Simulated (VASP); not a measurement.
# MgZn35O35 (a cell with a defect) in VASP: single point with r2SCAN

Aim: the single point of MgZn35O35 (a cell with a defect) with r2SCAN.

Everything below comes from runs of VASP 6.6.1. Logs are shortened: lines on timing, memory, paths and dates and some standing lists are left out, and cuts for length are marked.

## Step 1: The cell of the first run

The cell holds a defect, 71 atoms: a = 9.840 Å, b = 9.840 Å, c = 10.588 Å, α = 90.00°, β = 90.00°, γ = 120.00°.

## Step 2: Single point, r2SCAN

Contents of POSCAR:

```
MgZn35O35
1.0
    9.8397449300      0.0000000000      0.0000000000
   -4.9198724600      8.5214690700      0.0000000000
    0.0000000000      0.0000000000     10.5880969800
Zn O Mg
35 35 1
Direct
    0.2255013800      0.1137682800      0.2511439600
    0.1055473400      0.2156796300     -0.0067703700
    0.2154009300      0.0997691700      0.7545426400
    0.1383347900      0.2363582800      0.5262767600
    0.2211245900      0.4447138600      0.2155087800
    0.1038793200      0.5554686600     -0.0047208800
    0.2089707300      0.4342260200      0.7523441800
    0.1051241200      0.5728250000      0.5159016300
    0.2243172000      0.7799786600      0.2508856700
    0.1070434600      0.8864045700      0.0044568300
    0.2173439900      0.7761371000      0.7546191600
    0.1178157000      0.8965007100      0.4987143300
    0.5583224300      0.1135163800      0.2518767500
    0.4427329500      0.2216501100     -0.0028804800
    0.5500485900      0.1086873200      0.7506954400
    0.4524629500      0.2254946000      0.4987882500
    0.5634753300      0.4405636800      0.2421558400
    0.4437288500      0.5548732500      0.0018127300
    0.5366629700      0.4332329000      0.7401370500
    0.5639363900      0.7903199400      0.2475951500
    0.4408027900      0.8903161600      0.0029410600
    0.5631033300      0.8000578800      0.7610327800
    0.4519591500      0.8924033600      0.5007139500
    0.8970203200      0.1176580500      0.2570282200
    0.7736195900      0.2206167600      0.0052872400
    0.8732227300      0.1024096600      0.7554472000
    0.7859618700      0.2241925900      0.5008817900
    0.8900992200      0.4464326000      0.2496014900
    0.7718260300      0.5549942900     -0.0050090900
    0.8727365600      0.4383673800      0.7523662400
    0.7864249700      0.5586313200      0.4988733200
    0.8911169700      0.7785150100      0.2514421200
    0.7791973900      0.8883827700      0.0053977800
    0.8838422500      0.7733841600      0.7495579200
    0.7942106200      0.9048984100      0.4983829600
    0.2293338900      0.1195504000      0.4402075600
    0.1143150500      0.2230292500      0.1857457300
    0.2201786600      0.1069938700      0.9421884200
    0.0927216200      0.2020347400      0.7095160700
    0.1122569100      0.5584221000      0.1877273100
    0.2209161300      0.4451019600      0.9408144100
    0.0989476900      0.5511972200      0.6980764800
    0.2286008700      0.7786052100      0.4405483700
    0.1134277900      0.8907858600      0.1928637000
    0.2201658200      0.7779230900      0.9418508000
    0.1049307500      0.8811556800      0.6870914200
    0.5634019100      0.1133285100      0.4405308800
    0.4458192200      0.2209365200      0.1856696300
    0.5538050800      0.1098759200      0.9389437500
    0.4355872900      0.2128586100      0.6878591500
    0.5707756800      0.4436210500      0.4295365100
    0.4480661400      0.5585615000      0.2002532300
    0.5477964700      0.4444177900      0.9297764800
    0.3368670800      0.4577795400      0.6038802300
    0.5699148900      0.7903186500      0.4372484700
    0.4454771700      0.8913886800      0.1903806100
    0.5531840400      0.7761808700      0.9436785400
    0.4383888400      0.8824322800      0.6899301100
    0.9180330100      0.1319771500      0.4465008200
    0.7814397500      0.2236206400      0.1939775400
    0.8812107600      0.1078298200      0.9435686800
    0.7706656100      0.2183090900      0.6893121400
    0.8994799800      0.4477139200      0.4393467700
    0.7831046700      0.5593360600      0.1839140500
    0.8817393900      0.4411494600      0.9399816000
    0.7611275200      0.5504981100      0.6872720600
    0.8943065000      0.7813753200      0.4405456400
    0.7851748800      0.8954434100      0.1931884900
    0.8868196600      0.7777337400      0.9381258900
    0.7681828700      0.8799840700      0.6871598100
    0.4764545900      0.5692210800      0.4712555300
```

Contents of INCAR.step1:

```
SYSTEM = MgZn35O35
PREC = Accurate ; ENCUT = 580
ISMEAR = -1 ; SIGMA = 0.01
LREAL = Auto ; LASPH = .TRUE.
NELM = 120 ; NBANDS = 357
GGA = PE ; ALGO = Normal
EDIFF = 1E-5 ; LWAVE = .TRUE.
LCHARG = .FALSE. ; GGA_COMPAT = .FALSE.
```

Contents of INCAR.step2:

```
SYSTEM = MgZn35O35
PREC = Accurate ; ENCUT = 580
EDIFF = 1E-6 ; ISMEAR = -1
SIGMA = 0.01 ; LREAL = Auto
LASPH = .TRUE. ; NELM = 120
ALGO = Normal ; ISIF = 2
LWAVE = .FALSE. ; LCHARG = .TRUE.
METAGGA = R2SCAN ; LMIXTAU = .TRUE.
LELF = .TRUE. ; LVHAR = .TRUE.
NBANDS = 357 ; ISTART = 1
GGA_COMPAT = .FALSE.
```

Contents of KPOINTS:

```
regular mesh
0
G
  1 1 1
  0 0 0
```

Potentials or basis: VASP PAW PBE potentials, release 64 (Zn, O, Mg).

Launch:

```console
$ cat potpaw_PBE.64/Zn/POTCAR potpaw_PBE.64/O/POTCAR potpaw_PBE.64/Mg/POTCAR > POTCAR
$ cp INCAR.step1 INCAR
$ mpirun -np 1 vasp_gam > vasp.out
$ cp INCAR.step2 INCAR
$ mpirun -np 1 vasp_gam > vasp.out
```

OUTCAR:

```text
SYSTEM = MgZn35O35
   PREC = Accurate
   ENCUT = 580
   EDIFF = 1E-6
   ISMEAR = -1
   LREAL = Auto
   LASPH = .TRUE.
   NELM = 120
   ISIF = 2
   METAGGA = R2SCAN
   ISTART = 1

 ion  position               nearest neighbor table
   1  0.226  0.114  0.251-  44 2.00  48 2.00  37 2.00  36 2.00
   2  0.106  0.216  0.993-  38 1.98  61 1.98  41 2.03  37 2.04
   3  0.215  0.100  0.755-  39 1.98  38 1.99  46 2.00  50 2.00   4 3.04
   4  0.138  0.236  0.526-  39 1.98  36 2.00  59 2.06  54 2.23   7 2.94   3 3.04  71 3.35
   5  0.221  0.445  0.216-  37 1.92  40 1.92  52 1.94  18 2.95   6 3.04
   6  0.104  0.555  0.995-  45 1.98  65 1.98  41 2.02  40 2.04   5 3.04
   7  0.209  0.434  0.752-  54 1.95  41 2.00  42 2.02  39 2.03   4 2.94
   8  0.105  0.573  0.516-  43 1.94  42 1.94  63 1.94
   9  0.224  0.780  0.251-  44 1.99  56 1.99  40 2.00  43 2.01
  10  0.107  0.886  0.004-  38 1.99  44 2.00  45 2.00  69 2.00
  11  0.217  0.776  0.755-  45 1.98  46 1.99  58 2.00  42 2.01
  12  0.118  0.897  0.499-  36 2.00  46 2.00  67 2.00  43 2.04
  13  0.558  0.114  0.252-  60 2.00  47 2.00  48 2.00  56 2.00
  14  0.443  0.222  0.997-  38 1.98  49 2.00  48 2.00  53 2.03
  15  0.550  0.109  0.751-  50 1.98  62 1.99  49 1.99  58 2.03
  16  0.452  0.225  0.499-  47 2.00  51 2.00  36 2.00  50 2.01  71 3.28
  17  0.563  0.441  0.242-  48 1.97  64 1.97  51 1.98  52 2.04  71 3.05
  18  0.444  0.555  0.002-  53 1.98  57 1.98  41 2.01  52 2.10   5 2.95
  19  0.537  0.433  0.740-  50 1.96  66 1.99  53 2.01  71 3.32
  20  0.564  0.790  0.248-  56 1.97  68 1.97  55 2.01  52 2.04  71 3.03
  21  0.441  0.890  0.003-  56 1.99  45 1.99  49 1.99  57 2.03
  22  0.563  0.800  0.761-  70 1.93  58 1.93  57 1.94  26 3.01
  23  0.452  0.892  0.501-  47 1.99  55 1.99  58 2.01  43 2.01  71 3.32
  24  0.897  0.118  0.257-  37 2.00  60 2.00  68 2.01  59 2.01
  25  0.774  0.221  0.005-  61 1.99  60 2.00  49 2.00  65 2.00
[... 13 lines left out ...]
  39  0.093  0.202  0.710-  26 1.94   3 1.98   4 1.98   7 2.03
  40  0.112  0.558  0.188-   5 1.92   9 2.00  28 2.00   6 2.04
  41  0.221  0.445  0.941-   7 2.00  18 2.01   6 2.02   2 2.03
[... 10 lines left out ...]
  52  0.448  0.559  0.200-   5 1.94  20 2.04  17 2.04  18 2.10
  53  0.548  0.444  0.930-  18 1.98  19 2.01  14 2.03  29 2.03
  54  0.337  0.458  0.604-  71 1.89   7 1.95   4 2.23
  55  0.570  0.790  0.437-  71 1.93  23 1.99  20 2.01  35 2.02
  56  0.445  0.891  0.190-  20 1.97  21 1.99   9 1.99  13 2.00
  57  0.553  0.776  0.944-  22 1.94  18 1.98  21 2.03  33 2.03
  58  0.438  0.882  0.690-  22 1.93  11 2.00  23 2.01  15 2.03
  59  0.918  0.132  0.447-  27 2.01  35 2.01  24 2.01   4 2.06
  60  0.781  0.224  0.194-  28 1.99  13 2.00  25 2.00  24 2.00
[... 8 lines left out ...]
  69  0.887  0.778  0.938-  29 1.99  33 1.99  34 2.00  10 2.00
  70  0.768  0.880  0.687-  22 1.93  34 2.01  35 2.01  26 2.03
  71  0.476  0.569  0.471-  54 1.89  55 1.93  51 1.93  20 3.03  17 3.05  31 3.12  35 3.23  16 3.28
                            23 3.32  19 3.32   4 3.35

  LATTYP: Found a hexagonal cell.
 ALAT       =     9.8397449300
 C/A-ratio  =     1.0760540091

  Lattice vectors:
[... 257 lines left out ...]
   NUPDOWN=      -1.0000    fix difference up-down
   EMIN   =  10.00;   EMAX   =-10.00  energy-range for DOS
   EFERMI =   0.00;   METHOD = LEGACY
   ISMEAR =    -1;   SIGMA  =   0.01  broadening in eV -4-tet -1-fermi 0-gaus
   EFERMI_NEDOS =   21; number of points for ismear=-14 and -15
   IALGO  =     38    algorithm
   IMIX   =      4    mixing-type and parameters
     AMIX     =   0.40;   BMIX     =  1.00
     AMIX_MAG =   1.60;   BMIX_MAG =  1.00
  volume/ion in A,a.u.               =      12.50        84.38
  Fermi-wavevector in a.u.,A,eV,Ry     =   1.461757  2.762320 29.072016  2.136733
  Thomas-Fermi vector in A             =   2.578051
   LORBIT       =      0    0 simple, 1 ext, 2 COOP (PROOUT), +10 PAW based schemes
   METAGGA = R2SCAN    functional components
   LHFCALC =     F    Hartree Fock is set to
   AEXX    =    0.0000 exact exchange contribution
   IVDW    =     0    specifies the selected vdW correction
   LEPSILON=     F    determine dielectric tensor
   LRPA    =     F    only Hartree local field effects (RPA)
 non-spin polarized calculation
  energy-cutoff  :      580.00
  volume of cell :      887.80
 maximum number of plane-waves:     14112
 NGX is ok and might be reduce to    80
   NGX = 39   NGY = 39   NGZ = 41

 number of electron     632.0000051 magnetization

 Free energy of the ion-electron system (eV)
  ---------------------------------------------------
  ext. energy  EPLUGINS =         0.00000000
  ---------------------------------------------------
  free energy    TOTEN  =      -637.73577224 eV

  energy without entropy =     -637.73577224  energy(sigma->0) =     -637.73577224

 E-fermi :   1.6136     XC(G=0): -11.3574

 val. band max:        1.3502874935   @ k =   0.0000   0.0000   0.0000
 cond. band min:       3.4638327889   @ k =   0.0000   0.0000   0.0000
 fundamental gap:      2.1135452953
 Fermi energy:         1.6135823668

 k-point     1 :       0.0000    0.0000    0.0000
  band No.  band energies     occupation
      1     -18.2850      2.00000
      2     -18.0467      2.00000
      3     -18.0047      2.00000
      4     -17.9336      2.00000
      5     -17.9238      2.00000
      6     -17.8814      2.00000
[... 320 lines left out ...]
    327       5.7021      0.00000
    328       5.9233      0.00000
 [bands above 328 left out]

------------------------ aborting loop because EDIFF is reached ----------------------------------------

  FORCE on cell =-STRESS in cart. coord.  units (eV):
  Direction    XX          YY          ZZ          XY          YZ          ZX
  --------------------------------------------------------------------------------------
  -------------------------------------------------------------------------------------
  Total      -16.8489262    -17.0413139    -22.2044641     -0.4580387     -2.5691026     -4.0882894
  in kB      -30.4065109    -30.7537044    -40.0714129     -0.8266022     -4.6363457     -7.3779548
  external PRESSURE =     -33.7438761 kB  Pullay stress =       0.0000000 kB

 VOLUME and BASIS-vectors are now :
 -----------------------------------------------------------------------------
  energy-cutoff  :      580.00
  volume of cell :      887.80
      direct lattice vectors                 reciprocal lattice vectors
     9.839744930  0.000000000  0.000000000     0.101628651  0.058675329  0.000000000
    -4.919872460  8.521469070  0.000000000     0.000000000  0.117350658  0.000000000
     0.000000000  0.000000000 10.588096980     0.000000000  0.000000000  0.094445678

 POSITION                                       TOTAL-FORCE (eV/Angst)
 -----------------------------------------------------------------------------------
      1.65915      0.96947      2.65914        -0.011196     -0.026331      0.010834
     -0.02256      1.83791     10.51641         0.016797      0.017633      0.016218
      1.62864      0.85018      7.98917        -0.022666      0.033522     -0.030400
      0.19833      2.01412      5.57227         0.019144     -0.072342      0.039519
     -0.01213      3.78962      2.28183        -0.022841     -0.008358     -0.061113
     -1.71069      4.73341     10.53811         0.002652      0.000838      0.025152
[... 63 lines left out ...]
      3.22931      7.49876      7.27571        -0.024065      0.040670      0.033200
      1.88770      4.85060      4.98970         0.036014     -0.049159      0.056566
 -----------------------------------------------------------------------------------
    total drift:                                0.152374     -0.077164     -0.061061

  FREE ENERGIE OF THE ION-ELECTRON SYSTEM (eV)
  ---------------------------------------------------
  free  energy   TOTEN  =      -637.7357722435 eV

  energy  without entropy=     -637.7357722435  energy(sigma->0) =     -637.73577224
```

Wall time 1.6 h (1 thread of Intel Xeon 8259CL, shared host); peak memory 1.3 GiB.

What came out:

| Item | Value |
| --- | --- |
| Free energy | -637.7358 eV |
| Pressure | -3.4 GPa |
| Largest force | 0.127 eV/Å |
| Band gap on the k mesh | 2.11 eV |

Forces in eV/Å, atoms in the order of the input:
```
Zn  -0.011 -0.026  0.011
Zn   0.017  0.018  0.016
Zn  -0.023  0.034 -0.030
Zn   0.019 -0.072  0.040
Zn  -0.023 -0.008 -0.061
Zn   0.003  0.001  0.025
Zn  -0.046 -0.092 -0.074
Zn  -0.091  0.032  0.001
Zn  -0.004  0.004  0.021
Zn   0.022  0.004 -0.031
Zn  -0.019 -0.001 -0.036
Zn   0.012  0.016 -0.028
Zn   0.009 -0.002  0.000
Zn   0.009 -0.012 -0.026
Zn  -0.034 -0.002  0.026
Zn  -0.020 -0.020 -0.011
Zn  -0.010 -0.013 -0.018
Zn  -0.001  0.016 -0.023
Zn   0.083 -0.086  0.015
Zn   0.001 -0.013 -0.039
Zn  -0.025  0.011 -0.016
Zn  -0.001  0.088  0.022
Zn  -0.010  0.003  0.028
Zn   0.023  0.018  0.017
Zn   0.027  0.002 -0.017
Zn   0.044  0.026  0.008
Zn   0.002  0.015  0.031
Zn   0.024 -0.006  0.019
Zn   0.016 -0.008  0.034
Zn   0.027  0.015 -0.004
Zn   0.015 -0.002 -0.021
Zn   0.027  0.002  0.017
Zn   0.002 -0.018 -0.004
Zn   0.004  0.021 -0.007
Zn   0.021 -0.001 -0.007
O    0.020 -0.011  0.036
O   -0.003  0.015 -0.027
O    0.001 -0.006 -0.006
O    0.017  0.001 -0.027
O    0.002 -0.006 -0.043
O    0.002  0.000  0.018
O   -0.023  0.023 -0.018
O   -0.031  0.008  0.032
O   -0.003 -0.005 -0.004
O   -0.004  0.001 -0.007
O    0.005  0.008  0.012
O   -0.004 -0.001 -0.003
O    0.010  0.018  0.002
O   -0.006 -0.002  0.008
O    0.008  0.013  0.004
O   -0.017  0.024 -0.011
O   -0.010 -0.007 -0.069
O    0.000 -0.004  0.026
O    0.038  0.025  0.019
O    0.010 -0.004 -0.036
O    0.005  0.005  0.002
O   -0.002  0.020 -0.014
O    0.018  0.029  0.035
O   -0.051 -0.052  0.010
O   -0.012  0.003  0.000
O   -0.004 -0.012  0.000
O   -0.012 -0.010  0.023
O   -0.038  0.026  0.035
O   -0.012 -0.013  0.017
O   -0.013  0.005  0.000
O    0.023 -0.009 -0.005
O    0.003 -0.001  0.002
O   -0.010 -0.010  0.006
O   -0.006 -0.004  0.016
O   -0.024  0.041  0.033
Mg   0.036 -0.049  0.057
```

Stress tensor (GPa, compression positive):
```
-3.04 -0.08 -0.74
-0.08 -3.08 -0.46
-0.74 -0.46 -4.01
```

Caveat: the k points lie up to 0.74 Å⁻¹ apart; the PAW data sets were made with another functional, which shifts forces and pressure a little.
